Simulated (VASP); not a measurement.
# Al2H3 (P1) in VASP: single point with PBE

Aim: the single point of Al2H3 with PBE.

Everything below comes from runs of VASP 6.6.1. Logs are shortened: lines on timing, memory, paths and dates and some standing lists are left out, and cuts for length are marked.

**1. The cell of the first run**

The typed cell holds 10 atoms: a = 2.718 Å, b = 6.735 Å, c = 6.148 Å, α = 104.60°, β = 77.26°, γ = 90.04°.

**2. Single point, PBE**

The input, INCAR:

```
PREC = Accurate
ENCUT = 520
EDIFF = 1E-6
ISMEAR = 0
SIGMA = 0.2
LREAL = F
LASPH = T
NELM = 80
ALGO = Normal
ISIF = 2
LWAVE = F
LCHARG = T
GGA = PE
LELF = T
LVHAR = T
NBANDS = 20
```

The input, KPOINTS:

```
Automatic mesh
0
Gamma
  6 4 4
```

The input, POSCAR:

```
Al2H3
1.0
   -2.6959295048     -0.3469398992     -0.0199020244
   -0.0450337460      0.7735032208     -6.6901154563
   -0.5939844078     -6.0580729609      0.8634538370
Al H
4 6
Direct
   -0.2370230009      0.6624938830      0.5246674692
    0.4528643979      0.7485919925      0.1436511189
    0.6000330485      0.2711404525      0.8496508525
   -0.1330720321      0.1173269316      0.3166288129
    0.7213758149      1.0656537072      0.6077220787
    1.0378913227      1.1545592546     -0.0259493273
    0.1544994808      0.3812814615      0.7407418901
    0.4813710882      0.4735986314      0.0871969229
    0.6058177798      0.7368561266      0.8380003823
   -0.1837578999      0.3884975592      0.4176897999
```

Potentials or basis: VASP PAW PBE potentials, release 64 (Al, H).

On the command line:

```sh
$ cat potpaw_PBE.64/Al/POTCAR potpaw_PBE.64/H/POTCAR > POTCAR
$ mpirun -np 1 vasp_std > vasp.out
```

OUTCAR:

```text
PREC = Accurate
   ENCUT = 520
   EDIFF = 1E-6
   ISMEAR = 0
   LREAL = F
   LASPH = T
   NELM = 80
   ISIF = 2
   GGA = PE

 ion  position               nearest neighbor table
   1  0.763  0.662  0.525-  10 1.79   9 1.82   2 2.84   2 2.84
   2  0.453  0.749  0.144-   8 1.79   9 1.81   4 2.79   4 2.79   1 2.84   1 2.84   3 3.24
   3  0.600  0.271  0.850-   8 1.70   5 1.73   7 1.75   7 1.75   6 1.82   6 1.82   4 3.10   2 3.24

   4  0.867  0.117  0.317-  10 1.77   5 1.87   2 2.79   2 2.79   3 3.10
   5  0.721  0.066  0.608-   3 1.73   4 1.87
   6  0.038  0.155  0.974-   3 1.82   3 1.82
   7  0.154  0.381  0.741-   3 1.75   3 1.75
   8  0.481  0.474  0.087-   3 1.70   2 1.79
   9  0.606  0.737  0.838-   2 1.81   1 1.82
  10  0.816  0.388  0.418-   4 1.77   1 1.79

  LATTYP: Found a triclinic cell.
 ALAT       =     6.1480580678
 B/A-ratio  =     1.0954407495
 C/A-ratio  =     0.4421289712
 COS(alpha) =     0.0007540608
 COS(beta)  =     0.2205584495
 COS(gamma) =     0.2520349359

  Lattice vectors:

 A1 = (  -0.5939844078,  -6.0580729609,   0.8634538370)
 A2 = (   0.0450337460,  -0.7735032208,   6.6901154563)
 A3 = (  -2.6959295048,  -0.3469398992,  -0.0199020244)

Analysis of symmetry for initial positions (statically):
=====================================================================
 Subroutine PRICEL returns:
 Original cell was already a primitive cell.

 Routine SETGRP: Setting up the symmetry group for a
 triclinic supercell.

 Subroutine GETGRP returns: Found  1 space group operations
 (whereof  1 operations were pure point group operations)
 out of a pool of  2 trial point group operations.

The static configuration has the point symmetry C_1 .

Analysis of symmetry for dynamics (positions and initial velocities):
=====================================================================
 Subroutine PRICEL returns:
 Original cell was already a primitive cell.

 Routine SETGRP: Setting up the symmetry group for a
 triclinic supercell.

 Subroutine GETGRP returns: Found  1 space group operations
 (whereof  1 operations were pure point group operations)
 out of a pool of  2 trial point group operations.

The dynamic configuration has the point symmetry C_1 .

 Subroutine INISYM returns: Found  1 space group operations
 (whereof  1 operations are pure point group operations),
 and found     1 'primitive' translations

[... 117 lines left out ...]
   ISYM   =      2    0-nonsym 1-usesym 2-fastsym
   POTIM  = 0.5000    time-step for ionic-motion
   TEBEG  =    0.0;   TEEND  =   0.0 temperature during run
   PSTRESS=    0.0 pullay stress
   NELECT =      18.0000    total number of electrons
   NUPDOWN=      -1.0000    fix difference up-down
   EMIN   =  10.00;   EMAX   =-10.00  energy-range for DOS
   EFERMI =   0.00;   METHOD = LEGACY
   ISMEAR =     0;   SIGMA  =   0.20  broadening in eV -4-tet -1-fermi 0-gaus
   EFERMI_NEDOS =   21; number of points for ismear=-14 and -15
   IALGO  =     38    algorithm
   IMIX   =      4    mixing-type and parameters
     AMIX     =   0.40;   BMIX     =  1.00
     AMIX_MAG =   1.60;   BMIX_MAG =  1.00
  volume/ion in A,a.u.               =      10.61        71.57
  Fermi-wavevector in a.u.,A,eV,Ry     =   0.906400  1.712847 11.178010  0.821561
  Thomas-Fermi vector in A             =   2.030083
   LORBIT       =      0    0 simple, 1 ext, 2 COOP (PROOUT), +10 PAW based schemes
   GGA     = PE    functional components
   LHFCALC =     F    Hartree Fock is set to
   AEXX    =    0.0000 exact exchange contribution
   IVDW    =     0    specifies the selected vdW correction
   LEPSILON=     F    determine dielectric tensor
   LRPA    =     F    only Hartree local field effects (RPA)
 non-spin polarized calculation
 Gauss-broadening in eV      SIGMA  =   0.20
  energy-cutoff  :      520.00
  volume of cell :      106.06
 maximum number of plane-waves:      2882
   NGX = 11   NGY = 25   NGZ = 23

 number of electron      18.0000001 magnetization

 Free energy of the ion-electron system (eV)
  ---------------------------------------------------
  ext. energy  EPLUGINS =         0.00000000
  ---------------------------------------------------
  free energy    TOTEN  =       -33.65276155 eV

  energy without entropy =      -33.63343289  energy(sigma->0) =      -33.64309722

 E-fermi :   4.8339     XC(G=0):  -9.1343

 val. band max:        4.8221807022   @ k =   0.5000  -0.0000   0.2500
 cond. band min:       4.8899441537   @ k =  -0.0000   0.5000   0.0000
 fundamental gap:      0.0677634515
 Fermi energy:         4.8338902791

 k-point     1 :       0.0000    0.0000    0.0000
  band No.  band energies     occupation
      1      -6.5079      2.00000
      2      -3.6743      2.00000
      3      -2.8912      2.00000
      4      -2.3385      2.00000
      5      -1.7798      2.00000
      6      -0.9955      2.00000
[... 541 lines left out ...]
     19      10.2813      0.00000
     20      10.8647      0.00000

 [... further k-points ...]

------------------------ aborting loop because EDIFF is reached ----------------------------------------

  FORCE on cell =-STRESS in cart. coord.  units (eV):
  Direction    XX          YY          ZZ          XY          YZ          ZX
  --------------------------------------------------------------------------------------
  -------------------------------------------------------------------------------------
  Total       -0.1130472     -0.1352561     -0.0082164      0.0060519     -0.0329148      0.0029507
  in kB       -1.7077841     -2.0432899     -0.1241232      0.0914254     -0.4972382      0.0445764
  external PRESSURE =      -1.2917324 kB  Pullay stress =       0.0000000 kB

 VOLUME and BASIS-vectors are now :
 -----------------------------------------------------------------------------
  energy-cutoff  :      520.00
  volume of cell :      106.06
      direct lattice vectors                 reciprocal lattice vectors
    -2.695929505 -0.346939899 -0.019902024    -0.375849618  0.037835550  0.006904490
    -0.045033746  0.773503221 -6.690115456     0.003961419 -0.022060227 -0.152051495
    -0.593984408 -6.058072961  0.863453837     0.022030339 -0.170052478 -0.019809561

 POSITION                                       TOTAL-FORCE (eV/Angst)
 -----------------------------------------------------------------------------------
     -2.39841     -2.93074     -3.99432         0.000675      0.003466     -0.003315
     -1.33993     -0.44833     -4.89314         0.000384     -0.004145     -0.000609
     -2.13454     -5.14569     -1.09227        -0.000086      0.000226     -0.001067
     -2.53053     -2.12818     -0.52879         0.001075     -0.009307     -0.002919
     -2.30871     -3.88112      0.07115         0.000015      0.002819     -0.001348
     -0.68768     -5.79446     -0.19373        -0.000856      0.004772      0.000776
     -0.87368     -4.24615     -1.91430        -0.000736     -0.003159     -0.003914
     -1.37086     -0.32892     -3.10272         0.000092      0.001251      0.003607
     -2.16418     -4.71689     -4.21813        -0.000019     -0.000404      0.001177
     -2.46613     -2.51308     -2.25468        -0.000544      0.004481      0.007613
 -----------------------------------------------------------------------------------
    total drift:                               -0.000030      0.000106      0.000127

  FREE ENERGIE OF THE ION-ELECTRON SYSTEM (eV)
  ---------------------------------------------------
  free  energy   TOTEN  =       -33.6527615459 eV

  energy  without entropy=      -33.6334328864  energy(sigma->0) =      -33.64309722
```

OSZICAR:

```text
N       E                     dE             d eps       ncg     rms          rms(c)
DAV:   1     0.932721782733E+01    0.93272E+01   -0.63976E+03  2080   0.718E+02
DAV:   2    -0.327416391217E+02   -0.42069E+02   -0.39993E+02  2624   0.108E+02
DAV:   3    -0.349246125526E+02   -0.21830E+01   -0.21606E+01  2740   0.230E+01
DAV:   4    -0.349475077074E+02   -0.22895E-01   -0.22890E-01  2576   0.263E+00
DAV:   5    -0.349480972490E+02   -0.58954E-03   -0.58953E-03  2624   0.435E-01    0.756E+00
DAV:   6    -0.339682317962E+02    0.97987E+00   -0.48176E-01  2424   0.367E+00    0.402E+00
DAV:   7    -0.336493182485E+02    0.31891E+00   -0.87734E-01  2480   0.479E+00    0.676E-01
DAV:   8    -0.336512816614E+02   -0.19634E-02   -0.66222E-02  2304   0.138E+00    0.340E-01
DAV:   9    -0.336524398010E+02   -0.11581E-02   -0.49499E-03  2448   0.391E-01    0.133E-01
DAV:  10    -0.336526871928E+02   -0.24739E-03   -0.10197E-03  2424   0.177E-01    0.599E-02
DAV:  11    -0.336527651903E+02   -0.77997E-04   -0.16805E-04  2496   0.638E-02    0.222E-02
DAV:  12    -0.336527608198E+02    0.43705E-05   -0.24395E-05  2608   0.258E-02    0.642E-03
DAV:  13    -0.336527615459E+02   -0.72616E-06   -0.48358E-06  2416   0.121E-02
   1 F= -.33652762E+02 E0= -.33643097E+02  d E =-.193287E-01
```

stdout:

```text
POSCAR found type information on POSCAR AlH
 POSCAR found :  2 types and      10 ions
 scaLAPACK will be used
 LDA part: xc-table for (Slater+PW92), standard interpolation
 POSCAR, INCAR and KPOINTS ok, starting setup
 FFT: planning ... GRIDC
 FFT: planning ... GRID_SOFT
 FFT: planning ... GRID
 WAVECAR not read
 entering main loop
```

It took 49 s on 1 thread of AMD EPYC 9R45 (Zen 5), shared host; peak memory 0.22 GiB.

What came out:

```
Free energy            : -33.6528 eV
Pressure               : -0.1 GPa
Largest force          : 0.010 eV/Å
Band gap on the k mesh : zero (bands 9 and 10 overlap by 0.64 eV)
```

Forces in eV/Å, atoms in the order of the input:
```
Al   0.001  0.003 -0.003
Al   0.000 -0.004 -0.001
Al   0.000  0.000 -0.001
Al   0.001 -0.009 -0.003
H    0.000  0.003 -0.001
H   -0.001  0.005  0.001
H   -0.001 -0.003 -0.004
H    0.000  0.001  0.004
H    0.000  0.000  0.001
H   -0.001  0.004  0.008
```

Stress tensor (GPa, compression positive):
```
-0.17  0.01  0.00
 0.01 -0.20 -0.05
 0.00 -0.05 -0.01
```

Levels at points of the mesh, in eV from the Fermi level:
| k point | band 7 | band 8 | band 9 | band 10 | band 11 | band 12 |
| --- | --- | --- | --- | --- | --- | --- |
| (0.00, 0.00, 0.00) | -4.97 | -3.21 | -1.04 | 1.95 | 2.73 | 3.22 |
| (0.50, 0.00, 0.00) | -3.05 | -2.83 | -1.80 | -0.36 | 1.04 | 1.39 |
| (0.00, 0.50, 0.00) | -5.12 | -3.36 | -1.93 | 0.06 | 2.79 | 3.69 |
| (0.50, 0.50, 0.00) | -3.07 | -2.56 | -1.54 | 0.07 | 1.14 | 1.70 |
| (0.00, 0.00, 0.50) | -4.17 | -2.38 | -0.13 | 0.56 | 1.86 | 2.10 |
| (0.50, 0.00, 0.50) | -3.05 | -2.82 | -1.80 | -0.35 | 1.04 | 1.39 |
| (0.00, 0.50, 0.50) | -3.11 | -2.90 | -0.83 | -0.17 | 0.98 | 1.92 |
| (0.50, 0.50, 0.50) | -3.08 | -2.56 | -1.54 | 0.06 | 1.15 | 1.70 |

Caveat: the k points lie up to 0.40 Å⁻¹ apart, too coarse for converged energies and pressures of a metal.

The gap in the log of VASP goes by the Fermi energy; the results here count the filled bands.